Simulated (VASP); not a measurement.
# SiPb (rocksalt type) (Fm-3m) in VASP: a series of runs

SiPb (rocksalt type) is run at these levels: PBE; tasks: single point.

All numbers are computed with VASP 6.6.1; they aren't measurements. Logs are shortened: lines on timing, memory, paths and dates and some standing lists are left out, and cuts for length are marked.

### 1 The cell of the first run

Symmetry: Fm-3m, No. 225, cubic system. Conventional cell: a = 5.261 Å, b = 5.261 Å, c = 5.261 Å, α = 90.00°, β = 90.00°, γ = 90.00°. Pb (site symmetry m-3m) has 6 Si at 2.63 Å within 3.5 Å. Si (site symmetry m-3m) has 6 Pb at 2.63 Å within 3.5 Å.

### 2 Single point, PBE

INCAR reads:

```
PREC     = Accurate       # precision mode
ENCUT    = 500            # plane-wave cutoff, eV
EDIFF    = 1E-6           # SCF threshold, eV
ISMEAR   = -1             # smearing method
SIGMA    = 0.05           # smearing width, eV
LREAL    = F              # projectors in reciprocal space
LASPH    = T              # aspherical terms in the spheres
NELM     = 120            # most SCF steps
ALGO     = Normal         # electronic algorithm
ISIF     = 2              # what is computed and relaxed
LWAVE    = F              # write WAVECAR
LCHARG   = T              # write CHGCAR
GGA      = PE             # functional
LELF     = T              # ELF
LVHAR    = T            
NBANDS   = 16             # bands
GGA_COMPAT= F
```

KPOINTS reads:

```
Automatic mesh
0
Gamma
  13 13 13
```

POSCAR reads:

```
SiPb
1.0
    0.0000000000      2.6307066608      2.6307066608
    2.6307066608      0.0000000000      2.6307066608
    2.6307066608      2.6307066608      0.0000000000
Pb Si
1 1
Direct
    0.0000000000      0.0000000000      0.0000000000
    0.5000000000      0.5000000000      0.5000000000
```

Potentials or basis: VASP PAW PBE potentials, release 64 (Pb_d, Si).

On the command line:

```
$ cat potpaw_PBE.64/Pb_d/POTCAR potpaw_PBE.64/Si/POTCAR > POTCAR
$ mpirun -np 1 vasp_std > vasp.out
```

OUTCAR:

```text
PREC = Accurate
   ENCUT = 500
   EDIFF = 1E-6
   ISMEAR = -1
   LREAL = F
   LASPH = T
   NELM = 120
   ISIF = 2
   GGA = PE

 ion  position               nearest neighbor table
   1  0.000  0.000  0.000-   2 2.63   2 2.63   2 2.63   2 2.63   2 2.63   2 2.63
   2  0.500  0.500  0.500-   1 2.63   1 2.63   1 2.63   1 2.63   1 2.63   1 2.63

  LATTYP: Found a face centered cubic cell.
 ALAT       =     5.2614133216

  Lattice vectors:

 A1 = (   0.0000000000,   2.6307066608,   2.6307066608)
 A2 = (   2.6307066608,   0.0000000000,   2.6307066608)
 A3 = (   2.6307066608,   2.6307066608,   0.0000000000)

Analysis of symmetry for initial positions (statically):
=====================================================================
 Subroutine PRICEL returns:
 Original cell was already a primitive cell.

 Routine SETGRP: Setting up the symmetry group for a
 face centered cubic supercell.

 Subroutine GETGRP returns: Found 48 space group operations
 (whereof 48 operations were pure point group operations)
 out of a pool of 48 trial point group operations.

The static configuration has the point symmetry O_h .

Analysis of symmetry for dynamics (positions and initial velocities):
=====================================================================
 Subroutine PRICEL returns:
 Original cell was already a primitive cell.

 Routine SETGRP: Setting up the symmetry group for a
 face centered cubic supercell.

 Subroutine GETGRP returns: Found 48 space group operations
 (whereof 48 operations were pure point group operations)
 out of a pool of 48 trial point group operations.

The dynamic configuration has the point symmetry O_h .

 Subroutine INISYM returns: Found 48 space group operations
 (whereof 48 operations are pure point group operations),
 and found     1 'primitive' translations

----------------------------------------------------------------------------------------

                                     Primitive cell

  volume of cell :      36.4122

  direct lattice vectors                    reciprocal lattice vectors
     0.000000000  2.630706661  2.630706661    -0.190063000  0.190063000  0.190063000
     2.630706661  0.000000000  2.630706661     0.190063000 -0.190063000  0.190063000
     2.630706661  2.630706661  0.000000000     0.190063000  0.190063000 -0.190063000

  length of vectors
     3.720381038  3.720381038  3.720381038     0.329198773  0.329198773  0.329198773

  position of ions in fractional coordinates (direct lattice)
     0.000000000  0.000000000  0.000000000
     0.500000000  0.500000000  0.500000000

  ion indices of the primitive-cell ions
   primitive index   ion index
                 1           1
                 2           2

----------------------------------------------------------------------------------------

 KPOINTS: Automatic mesh

Automatic generation of k-mesh.
 Grid dimensions read from file:
 generate k-points for:   13   13   13

 Generating k-lattice:

  Cartesian coordinates                     Fractional coordinates (reciprocal lattice)
    -0.014620231  0.014620231  0.014620231     0.076923077  0.000000000  0.000000000
     0.014620231 -0.014620231  0.014620231     0.000000000  0.076923077  0.000000000
     0.014620231  0.014620231 -0.014620231     0.000000000  0.000000000  0.076923077

  Length of vectors
     0.025322983  0.025322983  0.025322983

  Shift w.r.t. Gamma in fractional coordinates (k-lattice)
     0.000000000  0.000000000  0.000000000

 Subroutine IBZKPT returns following result:
 ===========================================

 Found     84 irreducible k-points:

 Following reciprocal coordinates:
            Coordinates               Weight
  0.000000  0.000000  0.000000      1.000000
  0.076923  0.000000  0.000000      8.000000
  0.153846  0.000000  0.000000      8.000000
  0.230769  0.000000  0.000000      8.000000
  0.307692  0.000000  0.000000      8.000000
  0.384615  0.000000  0.000000      8.000000
[... 16 lines left out ...]
  0.384615  0.153846  0.000000     24.000000
  0.461538  0.153846  0.000000     24.000000
 [... further k-points ...]
   k-points           NKPTS =     84   k-points in BZ     NKDIM =     84   number of bands    NBANDS=     16
   number of dos      NEDOS =    301   number of ions     NIONS =      2
   total plane-waves  NPLWV =  21952
   dimension x,y,z NGX =    28 NGY =   28 NGZ =   28
   dimension x,y,z NGXF=    56 NGYF=   56 NGZF=   56
   ions per type =               1   1
   NGX,Y,Z   is equivalent  to a cutoff of  12.51, 12.51, 12.51 a.u.
   NGXF,Y,Z  is equivalent  to a cutoff of  25.02, 25.02, 25.02 a.u.
 SYSTEM =  unknown system
   PREC   = accura    normal or accurate (medium, high low for compatibility)
   ISTART =      0    job   : 0-new  1-cont  2-samecut
   ICHARG =      2    charge: 1-file 2-atom 10-const
   ISPIN  =      1    spin polarized calculation?
   LNONCOLLINEAR =      F non collinear calculations
   LSORBIT =      F    spin-orbit coupling
   LASPH  =      T    aspherical Exc in radial PAW
   ENCUT  =  500.0 eV  36.75 Ry    6.06 a.u.   6.78  6.78  6.78*2*pi/ulx,y,z
   NELM   =    120;   NELMIN=  2; NELMDL= -5     # of ELM steps
   EDIFF  = 0.1E-05   stopping-criterion for ELM
   LREAL  =      F    real-space projection
   EDIFFG = 0.1E-04   stopping-criterion for IOM
   NSW    =      0    number of steps for IOM
   IBRION =     -1    ionic relax: 0-MD 1-quasi-New 2-CG
   NFREE  =      0    steps in history (QN), initial steepest desc. (CG)
   ISIF   =      2    stress and relaxation
   ISYM   =      2    0-nonsym 1-usesym 2-fastsym
   POTIM  = 0.5000    time-step for ionic-motion
   TEBEG  =    0.0;   TEEND  =   0.0 temperature during run
   PSTRESS=    0.0 pullay stress
   NELECT =      18.0000    total number of electrons
   NUPDOWN=      -1.0000    fix difference up-down
   EMIN   =  10.00;   EMAX   =-10.00  energy-range for DOS
   EFERMI =   0.00;   METHOD = LEGACY
   ISMEAR =    -1;   SIGMA  =   0.05  broadening in eV -4-tet -1-fermi 0-gaus
   EFERMI_NEDOS =   21; number of points for ismear=-14 and -15
   IALGO  =     38    algorithm
   IMIX   =      4    mixing-type and parameters
     AMIX     =   0.40;   BMIX     =  1.00
     AMIX_MAG =   1.60;   BMIX_MAG =  1.00
  volume/ion in A,a.u.               =      18.21       122.86
  Fermi-wavevector in a.u.,A,eV,Ry     =   1.294444  2.446144 22.797719  1.675585
  Thomas-Fermi vector in A             =   2.426026
   LORBIT       =      0    0 simple, 1 ext, 2 COOP (PROOUT), +10 PAW based schemes
   GGA     = PE    functional components
   LHFCALC =     F    Hartree Fock is set to
   AEXX    =    0.0000 exact exchange contribution
   IVDW    =     0    specifies the selected vdW correction
   LEPSILON=     F    determine dielectric tensor
   LRPA    =     F    only Hartree local field effects (RPA)
 non-spin polarized calculation
  energy-cutoff  :      500.00
  volume of cell :       36.41
 maximum number of plane-waves:       941
   NGX = 13   NGY = 13   NGZ = 13

 number of electron      18.0000002 magnetization

 Free energy of the ion-electron system (eV)
  ---------------------------------------------------
  ext. energy  EPLUGINS =         0.00000000
  ---------------------------------------------------
  free energy    TOTEN  =        -6.75126003 eV

  energy without entropy =       -6.74473819  energy(sigma->0) =       -6.74799911

 E-fermi :  10.8413     XC(G=0): -11.4879

 val. band max:       10.8346348041   @ k =  -0.3846   0.3846   0.0769
 cond. band min:      10.8579792582   @ k =   0.2308   0.2308   0.0000
 fundamental gap:      0.0233444541
 Fermi energy:        10.8413114568

 k-point     1 :       0.0000    0.0000    0.0000
  band No.  band energies     occupation
      1      -6.5457      2.00000
      2      -6.5457      2.00000
      3      -6.4901      2.00000
      4      -6.4901      2.00000
      5      -6.4901      2.00000
      6      -3.6883      2.00000
[... 8 lines left out ...]
     15      18.6118      0.00000
     16      18.6118      0.00000

 k-point     2 :       0.0769    0.0000    0.0000
  band No.  band energies     occupation
      1      -6.5490      2.00000
      2      -6.5490      2.00000
      3      -6.4903      2.00000
      4      -6.4827      2.00000
      5      -6.4827      2.00000
      6      -3.5864      2.00000
[... 8 lines left out ...]
     15      18.0158      0.00000
     16      18.3484      0.00000

 k-point     3 :       0.1538    0.0000    0.0000
  band No.  band energies     occupation
      1      -6.5617      2.00000
      2      -6.5617      2.00000
      3      -6.4921      2.00000
      4      -6.4586      2.00000
      5      -6.4586      2.00000
      6      -3.2790      2.00000
[... 8 lines left out ...]
     15      17.9811      0.00000
     16      18.1797      0.00000

 k-point     4 :       0.2308    0.0000    0.0000
  band No.  band energies     occupation
      1      -6.5825      2.00000
      2      -6.5825      2.00000
      3      -6.4972      2.00000
      4      -6.4213      2.00000
      5      -6.4213      2.00000
      6      -2.7637      2.00000
[... 8 lines left out ...]
     15      18.5802      0.00000
     16      18.7228      0.00000

 k-point     5 :       0.3077    0.0000    0.0000
  band No.  band energies     occupation
      1      -6.6056      2.00000
      2      -6.6056      2.00000
      3      -6.5051      2.00000
      4      -6.3801      2.00000
      5      -6.3801      2.00000
      6      -2.0416      2.00000
[... 8 lines left out ...]
     15      19.4038      0.00000
     16      19.9558      0.00000

 k-point     6 :       0.3846    0.0000    0.0000
  band No.  band energies     occupation
      1      -6.6249      2.00000
      2      -6.6249      2.00000
      3      -6.5133      2.00000
      4      -6.3452      2.00000
      5      -6.3452      2.00000
      6      -1.1216      2.00000
[... 8 lines left out ...]
     15      20.2977      0.00000
     16      21.5155      0.00000
[... 267 lines left out ...]
 k-point    21 :       0.2308    0.1538    0.0000
  band No.  band energies     occupation
      1      -6.6322      2.00000
      2      -6.5257      2.00000
      3      -6.5214      2.00000
      4      -6.4210      2.00000
      5      -6.4118      2.00000
      6      -2.7546      2.00000
[... 8 lines left out ...]
     15      20.3485      0.00000
     16      20.6124      0.00000

 k-point    22 :       0.3077    0.1538    0.0000
  band No.  band energies     occupation
      1      -6.6590      2.00000
      2      -6.5412      2.00000
      3      -6.5187      2.00000
      4      -6.4011      2.00000
      5      -6.3714      2.00000
      6      -2.1667      2.00000
[... 8 lines left out ...]
     15      20.7047      0.00000
     16      21.1869      0.00000

 k-point    23 :       0.3846    0.1538    0.0000
  band No.  band energies     occupation
      1      -6.6782      2.00000
      2      -6.5628      2.00000
      3      -6.5093      2.00000
      4      -6.3841      2.00000
      5      -6.3364      2.00000
      6      -1.3802      2.00000
[... 8 lines left out ...]
     15      21.3349      0.00000
     16      22.3820      0.00000

 k-point    24 :       0.4615    0.1538    0.0000
  band No.  band energies     occupation
      1      -6.6863      2.00000
      2      -6.5843      2.00000
      3      -6.4985      2.00000
      4      -6.3696      2.00000
      5      -6.3166      2.00000
      6      -0.4163      2.00000
[... 8 lines left out ...]
     15      21.6200      0.00000
     16      23.8227      0.00000

 [... further k-points ...]

------------------------ aborting loop because EDIFF is reached ----------------------------------------

  FORCE on cell =-STRESS in cart. coord.  units (eV):
  Direction    XX          YY          ZZ          XY          YZ          ZX
  --------------------------------------------------------------------------------------
  -------------------------------------------------------------------------------------
  Total        8.1493512      8.1493512      8.1493512      0.0000000     -0.0000000      0.0000000
  in kB      358.5802337    358.5802337    358.5802337      0.0000000     -0.0000000      0.0000000
  external PRESSURE =     358.5802337 kB  Pullay stress =       0.0000000 kB

 VOLUME and BASIS-vectors are now :
 -----------------------------------------------------------------------------
  energy-cutoff  :      500.00
  volume of cell :       36.41
      direct lattice vectors                 reciprocal lattice vectors
     0.000000000  2.630706661  2.630706661    -0.190063000  0.190063000  0.190063000
     2.630706661  0.000000000  2.630706661     0.190063000 -0.190063000  0.190063000
     2.630706661  2.630706661  0.000000000     0.190063000  0.190063000 -0.190063000

 POSITION                                       TOTAL-FORCE (eV/Angst)
 -----------------------------------------------------------------------------------
      0.00000      0.00000      0.00000         0.000000      0.000000      0.000000
      2.63071      2.63071      2.63071        -0.000000     -0.000000     -0.000000
 -----------------------------------------------------------------------------------
    total drift:                               -0.000000      0.000000      0.000000

  FREE ENERGIE OF THE ION-ELECTRON SYSTEM (eV)
  ---------------------------------------------------
  free  energy   TOTEN  =        -6.7512600303 eV

  energy  without entropy=       -6.7447381866  energy(sigma->0) =       -6.74799911
```

It took 36 s on 1 thread of Intel Xeon 8481C, shared host; peak memory 0.19 GiB.

What came out:

```
Free energy            : -6.7513 eV
Pressure               : 35.9 GPa
Band gap on the k mesh : zero (bands 9 and 10 overlap by 4.82 eV)
```

Levels at points of the mesh, in eV from the Fermi level:
| k point | band 5 | band 6 | band 7 | band 8 | band 9 | band 10 | band 11 | band 12 | band 13 | band 14 |
| --- | --- | --- | --- | --- | --- | --- | --- | --- | --- | --- |
| (0.00, 0.00, 0.00) | -17.33 | -14.53 | -0.05 | -0.05 | -0.05 | 1.81 | 6.28 | 6.28 | 6.28 | 7.45 |

Caveat: the cell stands under pressure; spin-orbit coupling is left out, which moves the levels of the heavy elements.

### 3 Single point, PBE

INCAR reads:

```
SYSTEM = SiPb
ALGO     = Normal         ! electronic algorithm
EDIFF    = 1E-6           ! SCF threshold, eV
ENCUT    = 500            ! plane-wave cutoff, eV
GGA      = PE             ! functional
GGA_COMPAT= .FALSE.      
ISIF     = 2              ! what is computed and relaxed
ISMEAR   = -1             ! smearing method
LASPH    = .TRUE.         ! aspherical terms in the spheres
LCHARG   = .FALSE.        ! write CHGCAR
LREAL    = .FALSE.        ! projectors in reciprocal space
LWAVE    = .FALSE.        ! write WAVECAR
NBANDS   = 16             ! bands
NELM     = 120            ! most SCF steps
PREC     = Accurate       ! precision mode
SIGMA    = 0.05           ! smearing width, eV
```

KPOINTS reads:

```
k-points
0
G
  13 13 13
  0 0 0
```

POSCAR is that of step 2.

Potentials or basis: VASP PAW PBE potentials, release 64 (Pb_d, Si).

On the command line:

```
$ cat potpaw_PBE.64/Pb_d/POTCAR potpaw_PBE.64/Si/POTCAR > POTCAR
$ mpirun -np 1 vasp_std > vasp.out
```

Run time: 39 s. Hardware: 1 thread of Intel Xeon (Emerald Rapids), shared host; peak memory 0.19 GiB.

It converged, with:

| Property | Result |
| --- | --- |
| Free energy | -6.7513 eV |
| Pressure | 35.9 GPa |
| Band gap on the k mesh | zero (bands 9 and 10 overlap by 4.82 eV) |

Levels at points of the mesh, in eV from the Fermi level:
| k point | band 7 | band 8 | band 9 | band 10 | band 11 | band 12 |
| --- | --- | --- | --- | --- | --- | --- |
| (0.00, 0.00, 0.00) | -0.05 | -0.05 | -0.05 | 1.81 | 6.28 | 6.28 |

Caveat: the cell stands under pressure; spin-orbit coupling is left out, which moves the levels of the heavy elements.

The gap in the log of VASP goes by the Fermi energy; the results here count the filled bands.